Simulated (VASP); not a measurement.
# NbCrCl (P-6m2) in VASP: single point with PBE

Aim: the single point of NbCrCl with PBE.

Program: VASP 6.6.1. These are calculated values, not measurements. Logs are shortened: lines on timing, memory, paths and dates and some standing lists are left out, and cuts for length are marked.

## (1) The cell of the first run

It takes space group P-6m2 (No. 187, hexagonal). Conventional cell: a = 4.160 Å, b = 4.160 Å, c = 3.859 Å, α = 90.00°, β = 90.00°, γ = 120.00°. Nb (site symmetry -6m2) has 3 Cr at 2.40 Å and 6 Cl at 3.08 Å within 3.2 Å. Within 3.2 Å of Cr (site symmetry -6m2) lie 3 Nb at 2.40 Å and 6 Cl at 3.08 Å. Cl (site symmetry -6m2) has 6 Nb at 3.08 Å and 6 Cr at 3.08 Å and 8 Cl at 3.86 to 4.16 Å within 4.2 Å.

The cell was generated, and may not be a known phase.

## (2) Single point, PBE, collinear spin, ferromagnetic start

Input file INCAR:

```
  ALGO = Normal
  EDIFF = 1E-6
  ENCUT = 500
  GGA = PE
  GGA_COMPAT = F
  ISIF = 2
  ISMEAR = 0
  ISPIN = 2
  LASPH = T
  LCHARG = F
  LMAXMIX = 4
  LORBIT = 11
  LREAL = F
  LWAVE = F
  MAGMOM = 0 3 0
  NBANDS = 27
  NELM = 200
  PREC = Accurate
  SIGMA = 0.1
```

Input file KPOINTS:

```
k-points
0
Gamma
  6 6 4
```

Input file POSCAR:

```
NbCrCl
1.0
    4.1596151600      0.0000000000      0.0000000000
   -2.0798075800      3.6023324000      0.0000000000
    0.0000000000      0.0000000000      3.8587261000
Nb Cr Cl
1 1 1
Direct
    0.3333333300      0.6666666700      0.5000000000
    0.0000000000      0.0000000000      0.5000000000
    0.6666666700      0.3333333300      0.0000000000
```

Potentials or basis: VASP PAW PBE potentials, release 64 (Nb_sv, Cr_pv, Cl).

Launch:

```sh
$ cat potpaw_PBE.64/Nb_sv/POTCAR potpaw_PBE.64/Cr_pv/POTCAR potpaw_PBE.64/Cl/POTCAR > POTCAR
$ mpirun -np 1 vasp_std > vasp.out
```

OUTCAR:

```text
EDIFF = 1E-6
   ENCUT = 500
   GGA = PE
   ISIF = 2
   ISMEAR = 0
   ISPIN = 2
   LASPH = T
   LORBIT = 11
   LREAL = F
   NELM = 200
   PREC = Accurate

 ion  position               nearest neighbor table
   1  0.333  0.667  0.500-   2 2.40   2 2.40   2 2.40
   2  0.000  0.000  0.500-   1 2.40   1 2.40   1 2.40
   3  0.667  0.333  0.000-

  LATTYP: Found a hexagonal cell.
 ALAT       =     4.1596151600
 C/A-ratio  =     0.9276642073

  Lattice vectors:

 A1 = (   4.1596151600,   0.0000000000,   0.0000000000)
 A2 = (  -2.0798075800,   3.6023324000,   0.0000000000)
 A3 = (   0.0000000000,   0.0000000000,   3.8587261000)

Analysis of symmetry for initial positions (statically):
=====================================================================
 Subroutine PRICEL returns:
 Original cell was already a primitive cell.

 Routine SETGRP: Setting up the symmetry group for a
 hexagonal supercell.

 Subroutine GETGRP returns: Found 12 space group operations
 (whereof 12 operations were pure point group operations)
 out of a pool of 24 trial point group operations.

The static configuration has the point symmetry D_3h.

Analysis of symmetry for dynamics (positions and initial velocities):
=====================================================================
 Subroutine PRICEL returns:
 Original cell was already a primitive cell.

 Routine SETGRP: Setting up the symmetry group for a
 hexagonal supercell.

 Subroutine GETGRP returns: Found 12 space group operations
 (whereof 12 operations were pure point group operations)
 out of a pool of 24 trial point group operations.

The dynamic configuration has the point symmetry D_3h.

Analysis of structural, dynamic, and magnetic symmetry:
=====================================================================
 Subroutine PRICEL returns:
 Original cell was already a primitive cell.

 Routine SETGRP: Setting up the symmetry group for a
 hexagonal supercell.

 Subroutine GETGRP returns: Found 12 space group operations
 (whereof 12 operations were pure point group operations)
 out of a pool of 24 trial point group operations.

The overall configuration has the point symmetry D_3h.

 Subroutine INISYM returns: Found 12 space group operations
 (whereof 12 operations are pure point group operations),
 and found     1 'primitive' translations

----------------------------------------------------------------------------------------

                                     Primitive cell

  volume of cell :      57.8204

  direct lattice vectors                    reciprocal lattice vectors
     4.159615160  0.000000000  0.000000000     0.240406855  0.138798963  0.000000000
    -2.079807580  3.602332400  0.000000000     0.000000000  0.277597925  0.000000000
     0.000000000  0.000000000  3.858726100     0.000000000  0.000000000  0.259152885

  length of vectors
     4.159615160  4.159615161  3.858726100     0.277597925  0.277597925  0.259152885

  position of ions in fractional coordinates (direct lattice)
     0.333333330  0.666666670  0.500000000
     0.000000000  0.000000000  0.500000000
     0.666666670  0.333333330  0.000000000

  ion indices of the primitive-cell ions
   primitive index   ion index
                 1           1
                 2           2
                 3           3

----------------------------------------------------------------------------------------

 KPOINTS: k-points

Automatic generation of k-mesh.
 Grid dimensions read from file:
 generate k-points for:    6    6    4

 Generating k-lattice:

  Cartesian coordinates                     Fractional coordinates (reciprocal lattice)
     0.040067809  0.023133160  0.000000000     0.166666667  0.000000000  0.000000000
     0.000000000  0.046266321  0.000000000     0.000000000  0.166666667  0.000000000
     0.000000000  0.000000000  0.064788221     0.000000000  0.000000000  0.250000000

  Length of vectors
     0.046266321  0.046266321  0.064788221

  Shift w.r.t. Gamma in fractional coordinates (k-lattice)
     0.000000000  0.000000000  0.000000000

 Subroutine IBZKPT returns following result:
 ===========================================

 Found     21 irreducible k-points:

 Following reciprocal coordinates:
            Coordinates               Weight
  0.000000  0.000000  0.000000      1.000000
  0.166667  0.000000  0.000000      6.000000
  0.333333  0.000000  0.000000      6.000000
  0.500000  0.000000  0.000000      3.000000
  0.166667  0.166667  0.000000      6.000000
  0.333333  0.166667  0.000000     12.000000
[... 13 lines left out ...]
  0.333333  0.166667  0.500000     12.000000
  0.333333  0.333333  0.500000      2.000000
   k-points           NKPTS =     21   k-points in BZ     NKDIM =     21   number of bands    NBANDS=     27
   number of dos      NEDOS =    301   number of ions     NIONS =      3
   total plane-waves  NPLWV =  25200
   dimension x,y,z NGX =    30 NGY =   30 NGZ =   28
   dimension x,y,z NGXF=    60 NGYF=   60 NGZF=   56
   ions per type =               1   1   1
   NGX,Y,Z   is equivalent  to a cutoff of  11.99, 11.99, 12.06 a.u.
   NGXF,Y,Z  is equivalent  to a cutoff of  23.98, 23.98, 24.13 a.u.
 SYSTEM =  unknown system
   PREC   = accura    normal or accurate (medium, high low for compatibility)
   ISTART =      0    job   : 0-new  1-cont  2-samecut
   ICHARG =      2    charge: 1-file 2-atom 10-const
   ISPIN  =      2    spin polarized calculation?
   LNONCOLLINEAR =      F non collinear calculations
   LSORBIT =      F    spin-orbit coupling
   LASPH  =      T    aspherical Exc in radial PAW
   ENCUT  =  500.0 eV  36.75 Ry    6.06 a.u.   7.58  7.58  7.04*2*pi/ulx,y,z
   NELM   =    200;   NELMIN=  2; NELMDL= -5     # of ELM steps
   EDIFF  = 0.1E-05   stopping-criterion for ELM
   LREAL  =      F    real-space projection
   EDIFFG = 0.1E-04   stopping-criterion for IOM
   NSW    =      0    number of steps for IOM
   IBRION =     -1    ionic relax: 0-MD 1-quasi-New 2-CG
   NFREE  =      0    steps in history (QN), initial steepest desc. (CG)
   ISIF   =      2    stress and relaxation
   ISYM   =      2    0-nonsym 1-usesym 2-fastsym
   POTIM  = 0.5000    time-step for ionic-motion
   TEBEG  =    0.0;   TEEND  =   0.0 temperature during run
   PSTRESS=    0.0 pullay stress
   NELECT =      32.0000    total number of electrons
   NUPDOWN=      -1.0000    fix difference up-down
   EMIN   =  10.00;   EMAX   =-10.00  energy-range for DOS
   EFERMI =   0.00;   METHOD = LEGACY
   ISMEAR =     0;   SIGMA  =   0.10  broadening in eV -4-tet -1-fermi 0-gaus
   EFERMI_NEDOS =   21; number of points for ismear=-14 and -15
   IALGO  =     38    algorithm
   IMIX   =      4    mixing-type and parameters
     AMIX     =   0.40;   BMIX     =  1.00
     AMIX_MAG =   1.60;   BMIX_MAG =  1.00
  volume/ion in A,a.u.               =      19.27       130.06
  Fermi-wavevector in a.u.,A,eV,Ry     =   1.344099  2.539978 24.580307  1.806602
  Thomas-Fermi vector in A             =   2.472120
   LORBIT       =     11    0 simple, 1 ext, 2 COOP (PROOUT), +10 PAW based schemes
   GGA     = PE    functional components
   LHFCALC =     F    Hartree Fock is set to
   AEXX    =    0.0000 exact exchange contribution
   IVDW    =     0    specifies the selected vdW correction
   LEPSILON=     F    determine dielectric tensor
   LRPA    =     F    only Hartree local field effects (RPA)
 spin polarized calculation
 Gauss-broadening in eV      SIGMA  =   0.10
  energy-cutoff  :      500.00
  volume of cell :       57.82
 maximum number of plane-waves:      1482
   NGX = 15   NGY = 15   NGZ = 15

 number of electron      31.9999995 magnetization       0.8248171

 Free energy of the ion-electron system (eV)
  ---------------------------------------------------
  ext. energy  EPLUGINS =         0.00000000
  ---------------------------------------------------
  free energy    TOTEN  =       -17.88638911 eV

  energy without entropy =      -17.87130016  energy(sigma->0) =      -17.87884464

 E-fermi :   7.6326     XC(G=0): -10.8090

 val. band max:        7.6187339581   @ k =   0.1667   0.0000   0.2500
 cond. band min:       7.6568722813   @ k =   0.1667   0.1667   0.5000
 fundamental gap:      0.0381383232
 Fermi energy:         7.6326105149

 spin component 1

 k-point     1 :       0.0000    0.0000    0.0000
  band No.  band energies     occupation
      1     -46.5553      1.00000
      2     -35.6774      1.00000
      3     -35.3232      1.00000
      4     -35.3232      1.00000
      5     -22.7733      1.00000
      6     -22.6067      1.00000
[... 19 lines left out ...]
     26      15.1011      0.00000
     27      15.6050      0.00000

 k-point     2 :       0.1667    0.0000    0.0000
  band No.  band energies     occupation
      1     -46.5571      1.00000
      2     -35.6772      1.00000
      3     -35.3244      1.00000
      4     -35.3167      1.00000
      5     -22.7734      1.00000
      6     -22.6186      1.00000
[... 19 lines left out ...]
     26      14.9001      0.00000
     27      15.1122      0.00000

 k-point     3 :       0.3333    0.0000    0.0000
  band No.  band energies     occupation
      1     -46.5608      1.00000
      2     -35.6767      1.00000
      3     -35.3268      1.00000
      4     -35.3039      1.00000
      5     -22.7737      1.00000
      6     -22.6422      1.00000
[... 503 lines left out ...]
  band No.  band energies     occupation
      1     -46.5605      1.00000
      2     -35.6810      1.00000
      3     -35.3293      1.00000
      4     -35.2954      1.00000
      5     -22.8205      1.00000
      6     -22.6444      1.00000
[... 19 lines left out ...]
     26      14.0227      0.00000
     27      15.0935      0.00000

 k-point    21 :       0.3333    0.3333    0.5000
  band No.  band energies     occupation
      1     -46.5615      1.00000
      2     -35.6808      1.00000
      3     -35.3314      1.00000
      4     -35.2907      1.00000
      5     -22.8201      1.00000
      6     -22.6475      1.00000
[... 19 lines left out ...]
     26      14.3601      0.00000
     27      15.0935      0.00000
 Fermi energy:         7.6326105149

 spin component 2

 k-point     1 :       0.0000    0.0000    0.0000
  band No.  band energies     occupation
      1     -47.1039      1.00000
      2     -33.6653      1.00000
      3     -33.6653      1.00000
      4     -33.6207      1.00000
      5     -23.4418      1.00000
      6     -23.2109      1.00000
[... 19 lines left out ...]
     26      15.9048      0.00000
     27      17.5866      0.00000

 k-point     2 :       0.1667    0.0000    0.0000
  band No.  band energies     occupation
      1     -47.1054      1.00000
      2     -33.6671      1.00000
      3     -33.6580      1.00000
      4     -33.6203      1.00000
      5     -23.4421      1.00000
      6     -23.2238      1.00000
[... 19 lines left out ...]
     26      15.0524      0.00000
     27      17.5888      0.00000

 k-point     3 :       0.3333    0.0000    0.0000
  band No.  band energies     occupation
      1     -47.1085      1.00000
      2     -33.6706      1.00000
      3     -33.6434      1.00000
      4     -33.6197      1.00000
      5     -23.4427      1.00000
      6     -23.2492      1.00000
[... 504 lines left out ...]
      1     -47.1078      1.00000
      2     -33.6741      1.00000
      3     -33.6333      1.00000
      4     -33.6242      1.00000
      5     -23.4914      1.00000
      6     -23.2534      1.00000
[... 19 lines left out ...]
     26      14.0262      0.00000
     27      17.5878      0.00000

 k-point    21 :       0.3333    0.3333    0.5000
  band No.  band energies     occupation
      1     -47.1086      1.00000
      2     -33.6771      1.00000
      3     -33.6276      1.00000
      4     -33.6240      1.00000
      5     -23.4912      1.00000
      6     -23.2580      1.00000
[... 19 lines left out ...]
     26      14.3672      0.00000
     27      17.5877      0.00000

------------------------ aborting loop because EDIFF is reached ----------------------------------------

  FORCE on cell =-STRESS in cart. coord.  units (eV):
  Direction    XX          YY          ZZ          XY          YZ          ZX
  --------------------------------------------------------------------------------------
  -------------------------------------------------------------------------------------
  Total        0.0223665      0.0223665     -1.9510566      0.0000000      0.0000000      0.0000000
  in kB        0.6197648      0.6197648    -54.0629278      0.0000000      0.0000000      0.0000000
  external PRESSURE =     -17.6077994 kB  Pullay stress =       0.0000000 kB

 VOLUME and BASIS-vectors are now :
 -----------------------------------------------------------------------------
  energy-cutoff  :      500.00
  volume of cell :       57.82
      direct lattice vectors                 reciprocal lattice vectors
     4.159615160  0.000000000  0.000000000     0.240406855  0.138798963  0.000000000
    -2.079807580  3.602332400  0.000000000     0.000000000  0.277597925  0.000000000
     0.000000000  0.000000000  3.858726100     0.000000000  0.000000000  0.259152885

 POSITION                                       TOTAL-FORCE (eV/Angst)
 -----------------------------------------------------------------------------------
     -0.00000      2.40155      1.92936        -0.000000      0.000000      0.000000
      0.00000      0.00000      1.92936         0.000000     -0.000000      0.000000
      2.07981      1.20078      0.00000         0.000000      0.000000      0.000000
 -----------------------------------------------------------------------------------
    total drift:                                0.000016     -0.000009     -0.000000

  FREE ENERGIE OF THE ION-ELECTRON SYSTEM (eV)
  ---------------------------------------------------
  free  energy   TOTEN  =       -17.8863891128 eV

  energy  without entropy=      -17.8713001604  energy(sigma->0) =      -17.87884464

 total charge

# of ion       s       p       d       tot
------------------------------------------
    1        2.168   5.917   2.826  10.911
    2        0.396   6.126   4.466  10.988
    3        1.643   3.344   0.000   4.987
--------------------------------------------------
tot          4.207  15.387   7.292  26.886

 magnetization (x)

# of ion       s       p       d       tot
------------------------------------------
    1       -0.018   0.006  -0.841  -0.853
    2        0.024  -0.032   1.802   1.794
    3       -0.006   0.039   0.000   0.033
--------------------------------------------------
tot          0.000   0.012   0.961   0.973
```

It took 70 s on 1 thread of Intel Xeon (Emerald Rapids), shared host; peak memory 0.21 GiB.

Results:

- Free energy: -17.8864 eV
- Pressure: -1.8 GPa
- Net moment: 0.82 μB per cell
- Site moments: Nb -0.85; Cr +1.79; Cl +0.03 μB
- Valence electrons inside the program's atomic spheres: Nb 10.91; Cr 10.99; Cl 4.99

Caveat: the k points lie up to 0.41 Å⁻¹ apart; a cell with one magnetic atom can't hold antiferromagnetic order, which such compounds often take. With open d or f shells a metallic result of PBE can be an artefact of self-interaction; +U or a hybrid may open a gap.
